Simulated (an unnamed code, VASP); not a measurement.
**Br: VASP beside the unnamed code**

```
Br
1.0
     3.49683   -2.07363    0.00000
     3.49683    2.07363    0.00000
     0.00000    0.00000    8.57524
Br
4
Direct
  0.84878 0.15122 0.11909
  0.65122 0.34878 0.61909
  0.15122 0.84878 0.88091
  0.34878 0.65122 0.38091
```

Alike in both runs: task single point; functional r2SCAN; k mesh 8 × 8 × 4; occupations gaussian, width 0.02 eV; no spin polarisation.

```csv
,VASP,unnamed code
version,VASP 6.6.1,unnamed code
potentials or method,"VASP PAW PBE potentials, release 64 (Br)","scalar-relativistic, plane waves, PAW"
plane-wave cutoff (eV),520,500
valence electrons in the cell,28,28
```

|  | VASP | unnamed code | unnamed code less VASP |
| --- | --- | --- | --- |
| gap on the k mesh at the Fermi level (eV) | 1.56 | 1.57 | +0.011 |
| least direct gap on the mesh (eV) | 1.61 | 1.62 | +0.011 |
| pressure (GPa) | 0.3 | 0.3 | +0.04 |
| traceless stress, the component that is largest in VASP (GPa) | -0.28 | -0.26 | +0.021 |
| rms of the force components (eV/Å) | 0.173 | 0.173 | +0.0006 |

VASP's potentials were made for PBE, not for r2SCAN. Atom by atom the forces differ by 0.001 eV/Å (rms over components).

How long it took:

|  | VASP | unnamed code |
| --- | --- | --- |
| wall time | not given | 92 s |
| run on | 1 core | 1 thread |
| processor | virtual AMD Turin | Arm Neoverse V2 |
| launch command | `mpirun -np 1 vasp_std > vasp.out` | `dft run input.yaml --threads 1 --pin off --max-ram 2560MiB --backend cpu --events-out ev --progress --plain --runs-dir out` |

Each time is that of a single run on a host shared with other jobs, which can slow it. A run may also have computed things that aren't shown. The unnamed code was a development build. These times show the scale of the cost.
